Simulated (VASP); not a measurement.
# NiSb (P6_3/mmc) in VASP: single point with PBE

Aim: the single point of NiSb with PBE.

Program: VASP 6.6.1. These are calculated values, not measurements. Logs are shortened: lines on timing, memory, paths and dates and some standing lists are left out, and cuts for length are marked.

## 1. The cell of the first run

The structure is hexagonal, space group P6_3/mmc (No. 194). Conventional cell: a = 4.109 Å, b = 4.109 Å, c = 5.444 Å, α = 90.00°, β = 90.00°, γ = 120.00°. Sb (site symmetry -6m2) has 6 Ni at 2.73 Å within 3.6 Å. Ni (site symmetry -3m) has 2 Ni at 2.72 Å and 6 Sb at 2.73 Å within 3.6 Å.

## 2. Single point, PBE, collinear spin, ferromagnetic start (Pt replaced by Ni, lengths x 0.974, strained)

Contents of INCAR:

```
ALGO = Normal ; EDIFF = 1E-6
ENCUT = 520 ; GGA = PE
ISIF = 2 ; ISMEAR = 0
ISPIN = 2 ; LASPH = True
LCHARG = False ; LMAXMIX = 4
LORBIT = 11 ; LREAL = False
LWAVE = False ; MAGMOM = 0 0 2 2
NBANDS = 27 ; NELM = 150
PREC = Accurate ; SIGMA = 0.1
```

Contents of KPOINTS:

```
k-points
0
Gamma
  6 6 4
```

Contents of POSCAR:

```
NiSb
1.0
    4.1085784702      0.0000000000      0.0000000000
   -2.0542892351      3.5581333286      0.0000000000
    0.0000000000      0.0000000000      5.4436205763
Sb Ni
2 2
Direct
    0.3333333333      0.6666666667      0.2500000000
    0.6666666667      0.3333333333      0.7500000000
    0.0000000000      0.0000000000      0.0000000000
    0.0000000000      0.0000000000      0.5000000000
```

Potentials or basis: VASP PAW PBE potentials, release 64 (Sb, Ni).

On the command line:

```console
$ cat potpaw_PBE.64/Sb/POTCAR potpaw_PBE.64/Ni/POTCAR > POTCAR
$ mpirun -np 1 vasp_std > vasp.out
```

OUTCAR:

```text
EDIFF = 1E-6
   ENCUT = 520
   GGA = PE
   ISIF = 2
   ISMEAR = 0
   ISPIN = 2
   LASPH = True
   LORBIT = 11
   LREAL = False
   NELM = 150
   PREC = Accurate

 ion  position               nearest neighbor table
   1  0.333  0.667  0.250-   3 2.73   4 2.73   3 2.73   4 2.73   3 2.73   4 2.73   2 3.61   2 3.61
                             2 3.61   2 3.61   2 3.61   2 3.61
   2  0.667  0.333  0.750-   3 2.73   4 2.73   3 2.73   4 2.73   3 2.73   4 2.73   1 3.61   1 3.61
                             1 3.61   1 3.61   1 3.61   1 3.61
   3  0.000  0.000  0.000-   4 2.72   4 2.72   1 2.73   2 2.73   1 2.73   2 2.73   2 2.73   1 2.73

   4  0.000  0.000  0.500-   3 2.72   3 2.72   1 2.73   2 2.73   1 2.73   2 2.73   2 2.73   1 2.73

  LATTYP: Found a hexagonal cell.
 ALAT       =     4.1085784702
 C/A-ratio  =     1.3249401504

  Lattice vectors:

 A1 = (   4.1085784702,   0.0000000000,   0.0000000000)
 A2 = (  -2.0542892351,   3.5581333286,   0.0000000000)
 A3 = (   0.0000000000,   0.0000000000,   5.4436205763)

Analysis of symmetry for initial positions (statically):
=====================================================================
 Subroutine PRICEL returns:
 Original cell was already a primitive cell.

 Routine SETGRP: Setting up the symmetry group for a
 hexagonal supercell.

 Subroutine GETGRP returns: Found 24 space group operations
 (whereof 12 operations were pure point group operations)
 out of a pool of 24 trial point group operations.

The static configuration has the point symmetry D_3d.
 The point group associated with its full space group is D_6h.

Analysis of symmetry for dynamics (positions and initial velocities):
=====================================================================
 Subroutine PRICEL returns:
 Original cell was already a primitive cell.

 Routine SETGRP: Setting up the symmetry group for a
 hexagonal supercell.

 Subroutine GETGRP returns: Found 24 space group operations
 (whereof 12 operations were pure point group operations)
 out of a pool of 24 trial point group operations.

The dynamic configuration has the point symmetry D_3d.
 The point group associated with its full space group is D_6h.

Analysis of structural, dynamic, and magnetic symmetry:
=====================================================================
 Subroutine PRICEL returns:
 Original cell was already a primitive cell.

 Routine SETGRP: Setting up the symmetry group for a
 hexagonal supercell.

 Subroutine GETGRP returns: Found 24 space group operations
 (whereof 12 operations were pure point group operations)
 out of a pool of 24 trial point group operations.

The overall configuration has the point symmetry D_3d.
 The point group associated with its full space group is D_6h.

 Subroutine INISYM returns: Found 24 space group operations
 (whereof 12 operations are pure point group operations),
 and found     1 'primitive' translations

----------------------------------------------------------------------------------------

                                     Primitive cell

  volume of cell :      79.5796

  direct lattice vectors                    reciprocal lattice vectors
     4.108578470  0.000000000  0.000000000     0.243393185  0.140523121  0.000000000
    -2.054289235  3.558133329  0.000000000     0.000000000  0.281046242  0.000000000
     0.000000000  0.000000000  5.443620576     0.000000000  0.000000000  0.183701268

  length of vectors
     4.108578470  4.108578470  5.443620576     0.281046242  0.281046242  0.183701268

  position of ions in fractional coordinates (direct lattice)
     0.333333333  0.666666667  0.250000000
     0.666666667  0.333333333  0.750000000
     0.000000000  0.000000000  0.000000000
     0.000000000  0.000000000  0.500000000

  ion indices of the primitive-cell ions
   primitive index   ion index
                 1           1
                 2           2
                 3           3
                 4           4

----------------------------------------------------------------------------------------

 KPOINTS: k-points

Automatic generation of k-mesh.
 Grid dimensions read from file:
 generate k-points for:    6    6    4

 Generating k-lattice:

  Cartesian coordinates                     Fractional coordinates (reciprocal lattice)
     0.040565531  0.023420520  0.000000000     0.166666667  0.000000000  0.000000000
     0.000000000  0.046841040  0.000000000     0.000000000  0.166666667  0.000000000
     0.000000000  0.000000000  0.045925317     0.000000000  0.000000000  0.250000000

  Length of vectors
     0.046841040  0.046841040  0.045925317

  Shift w.r.t. Gamma in fractional coordinates (k-lattice)
     0.000000000  0.000000000  0.000000000

 Subroutine IBZKPT returns following result:
 ===========================================

 Found     21 irreducible k-points:

 Following reciprocal coordinates:
            Coordinates               Weight
  0.000000  0.000000  0.000000      1.000000
  0.166667  0.000000  0.000000      6.000000
  0.333333  0.000000  0.000000      6.000000
  0.500000  0.000000  0.000000      3.000000
  0.166667  0.166667  0.000000      6.000000
  0.333333  0.166667  0.000000     12.000000
[... 13 lines left out ...]
  0.333333  0.166667  0.500000     12.000000
  0.333333  0.333333  0.500000      2.000000
   k-points           NKPTS =     21   k-points in BZ     NKDIM =     21   number of bands    NBANDS=     27
   number of dos      NEDOS =    301   number of ions     NIONS =      4
   total plane-waves  NPLWV =  40960
   dimension x,y,z NGX =    32 NGY =   32 NGZ =   40
   dimension x,y,z NGXF=    64 NGYF=   64 NGZF=   80
   ions per type =               2   2
   NGX,Y,Z   is equivalent  to a cutoff of  12.95, 12.95, 12.22 a.u.
   NGXF,Y,Z  is equivalent  to a cutoff of  25.90, 25.90, 24.43 a.u.
 SYSTEM =  unknown system
   PREC   = accura    normal or accurate (medium, high low for compatibility)
   ISTART =      0    job   : 0-new  1-cont  2-samecut
   ICHARG =      2    charge: 1-file 2-atom 10-const
   ISPIN  =      2    spin polarized calculation?
   LNONCOLLINEAR =      F non collinear calculations
   LSORBIT =      F    spin-orbit coupling
   LASPH  =      T    aspherical Exc in radial PAW
   ENCUT  =  520.0 eV  38.22 Ry    6.18 a.u.   7.64  7.64 10.12*2*pi/ulx,y,z
   NELM   =    150;   NELMIN=  2; NELMDL= -5     # of ELM steps
   EDIFF  = 0.1E-05   stopping-criterion for ELM
   LREAL  =      F    real-space projection
   EDIFFG = 0.1E-04   stopping-criterion for IOM
   NSW    =      0    number of steps for IOM
   IBRION =     -1    ionic relax: 0-MD 1-quasi-New 2-CG
   NFREE  =      0    steps in history (QN), initial steepest desc. (CG)
   ISIF   =      2    stress and relaxation
   ISYM   =      2    0-nonsym 1-usesym 2-fastsym
   POTIM  = 0.5000    time-step for ionic-motion
   TEBEG  =    0.0;   TEEND  =   0.0 temperature during run
   PSTRESS=    0.0 pullay stress
   NELECT =      30.0000    total number of electrons
   NUPDOWN=      -1.0000    fix difference up-down
   EMIN   =  10.00;   EMAX   =-10.00  energy-range for DOS
   EFERMI =   0.00;   METHOD = LEGACY
   ISMEAR =     0;   SIGMA  =   0.10  broadening in eV -4-tet -1-fermi 0-gaus
   EFERMI_NEDOS =   21; number of points for ismear=-14 and -15
   IALGO  =     38    algorithm
   IMIX   =      4    mixing-type and parameters
     AMIX     =   0.40;   BMIX     =  1.00
     AMIX_MAG =   1.60;   BMIX_MAG =  1.00
  volume/ion in A,a.u.               =      19.89       134.26
  Fermi-wavevector in a.u.,A,eV,Ry     =   1.182628  2.234842 19.029220  1.398608
  Thomas-Fermi vector in A             =   2.318878
   LORBIT       =     11    0 simple, 1 ext, 2 COOP (PROOUT), +10 PAW based schemes
   GGA     = PE    functional components
   LHFCALC =     F    Hartree Fock is set to
   AEXX    =    0.0000 exact exchange contribution
   IVDW    =     0    specifies the selected vdW correction
   LEPSILON=     F    determine dielectric tensor
   LRPA    =     F    only Hartree local field effects (RPA)
 spin polarized calculation
 Gauss-broadening in eV      SIGMA  =   0.10
  energy-cutoff  :      520.00
  volume of cell :       79.58
 maximum number of plane-waves:      2187
 NGX is ok and might be reduce to    32
   NGX = 15   NGY = 15   NGZ = 21

 number of electron      29.9999986 magnetization      -0.0032182

 number of electron      29.9999986 magnetization       0.0023245

 Free energy of the ion-electron system (eV)
  ---------------------------------------------------
  ext. energy  EPLUGINS =         0.00000000
  ---------------------------------------------------
  free energy    TOTEN  =       -19.98457030 eV

  energy without entropy =      -19.97269096  energy(sigma->0) =      -19.97863063

 E-fermi :   7.9043     XC(G=0): -10.7922

 val. band max:        7.8932002128   @ k =   0.3333   0.0000   0.2500
 cond. band min:       7.9861351916   @ k =   0.3333   0.0000   0.0000
 fundamental gap:      0.0929349788
 Fermi energy:         7.9042678547

 spin component 1

 k-point     1 :       0.0000    0.0000    0.0000
  band No.  band energies     occupation
      1      -3.8522      1.00000
      2      -0.3214      1.00000
      3       2.5812      1.00000
      4       4.7568      1.00000
      5       4.7568      1.00000
      6       5.4701      1.00000
[... 619 lines left out ...]
     26      16.7211      0.00000
     27      17.6099      0.00000
 Fermi energy:         7.9042678547

 spin component 2

 k-point     1 :       0.0000    0.0000    0.0000
  band No.  band energies     occupation
      1      -3.8522      1.00000
      2      -0.3213      1.00000
      3       2.5811      1.00000
      4       4.7579      1.00000
      5       4.7579      1.00000
      6       5.4701      1.00000
[... 619 lines left out ...]
     26      16.7207      0.00000
     27      17.6097      0.00000

------------------------ aborting loop because EDIFF is reached ----------------------------------------

  FORCE on cell =-STRESS in cart. coord.  units (eV):
  Direction    XX          YY          ZZ          XY          YZ          ZX
  --------------------------------------------------------------------------------------
  -------------------------------------------------------------------------------------
  Total       -4.7659391     -4.7659391     -5.0035358      0.0000000      0.0000000     -0.0000000
  in kB      -95.9527497    -95.9527497   -100.7362874      0.0000000      0.0000000     -0.0000000
  external PRESSURE =     -97.5472623 kB  Pullay stress =       0.0000000 kB

 VOLUME and BASIS-vectors are now :
 -----------------------------------------------------------------------------
  energy-cutoff  :      520.00
  volume of cell :       79.58
      direct lattice vectors                 reciprocal lattice vectors
     4.108578470  0.000000000  0.000000000     0.243393185  0.140523121  0.000000000
    -2.054289235  3.558133329  0.000000000     0.000000000  0.281046242  0.000000000
     0.000000000  0.000000000  5.443620576     0.000000000  0.000000000  0.183701268

 POSITION                                       TOTAL-FORCE (eV/Angst)
 -----------------------------------------------------------------------------------
     -0.00000      2.37209      1.36091        -0.000000     -0.000000      0.000000
      2.05429      1.18604      4.08272         0.000000      0.000000      0.000000
      0.00000      0.00000      0.00000        -0.000000      0.000000      0.000000
      0.00000      0.00000      2.72181         0.000000      0.000000      0.000000
 -----------------------------------------------------------------------------------
    total drift:                                0.000000     -0.000000      0.000000

  FREE ENERGIE OF THE ION-ELECTRON SYSTEM (eV)
  ---------------------------------------------------
  free  energy   TOTEN  =       -19.9845703033 eV

  energy  without entropy=      -19.9726909596  energy(sigma->0) =      -19.97863063

 total charge

# of ion       s       p       d       tot
------------------------------------------
    1        1.155   1.141   0.051   2.347
    2        1.155   1.141   0.051   2.347
    3        0.402   0.359   8.400   9.161
    4        0.402   0.359   8.400   9.161
--------------------------------------------------
tot          3.114   3.000  16.902  23.016

 magnetization (x)

# of ion       s       p       d       tot
------------------------------------------
    1        0.000  -0.000  -0.000  -0.000
    2        0.000  -0.000  -0.000  -0.000
    3        0.000  -0.000   0.000   0.000
    4        0.000  -0.000   0.000   0.000
--------------------------------------------------
tot          0.000  -0.000   0.001   0.001
```

Run time: 56 s. Hardware: 1 thread of Intel Xeon Platinum 8488C (Sapphire Rapids), shared host; peak memory 0.25 GiB.

Results:

* Free energy: -19.9846 eV
* Pressure: -9.8 GPa
* Band gap on the k mesh: zero (filled and empty bands overlap)
* Net moment: 0.00 μB per cell
* Valence electrons inside the program's atomic spheres: Sb 2.35; Ni 9.16

Levels at points of the mesh, in eV from the Fermi level:
Spin up:
| k point | band 13 | band 14 | band 15 | band 16 | band 17 | band 18 |
| --- | --- | --- | --- | --- | --- | --- |
| (0.00, 0.00, 0.00) | -0.01 | 0.65 | 0.65 | 2.23 | 2.23 | 3.17 |
| (0.50, 0.00, 0.00) | -1.22 | -1.09 | -1.03 | -0.45 | 0.99 | 3.36 |
| (0.00, 0.00, 0.50) | -0.10 | -0.10 | 1.86 | 1.86 | 1.86 | 1.86 |
| (0.50, 0.00, 0.50) | -1.38 | -1.38 | 0.32 | 0.32 | 1.37 | 1.37 |
Spin down:
| k point | band 11 | band 12 | band 13 | band 14 | band 15 | band 16 | band 17 | band 18 | band 19 | band 20 |
| --- | --- | --- | --- | --- | --- | --- | --- | --- | --- | --- |
| (0.00, 0.00, 0.00) | -1.03 | -1.03 | -0.01 | 0.65 | 0.65 | 2.23 | 2.23 | 3.17 | 3.38 | 4.27 |
| (0.50, 0.00, 0.00) | -1.57 | -1.43 | -1.22 | -1.08 | -1.03 | -0.45 | 0.99 | 3.36 | 3.46 | 5.00 |
| (0.00, 0.00, 0.50) | -1.59 | -1.59 | -0.10 | -0.10 | 1.86 | 1.86 | 1.86 | 1.86 | 4.76 | 4.76 |
| (0.50, 0.00, 0.50) | -1.45 | -1.45 | -1.38 | -1.38 | 0.32 | 0.32 | 1.37 | 1.37 | 4.60 | 4.60 |

Caveat: the cell differs from its parent crystal (Pt replaced by Ni, lengths x 0.974, strained); the starting moments collapsed, and a magnetic state may lie lower; spin-orbit coupling is left out, which moves the levels of the heavy elements.
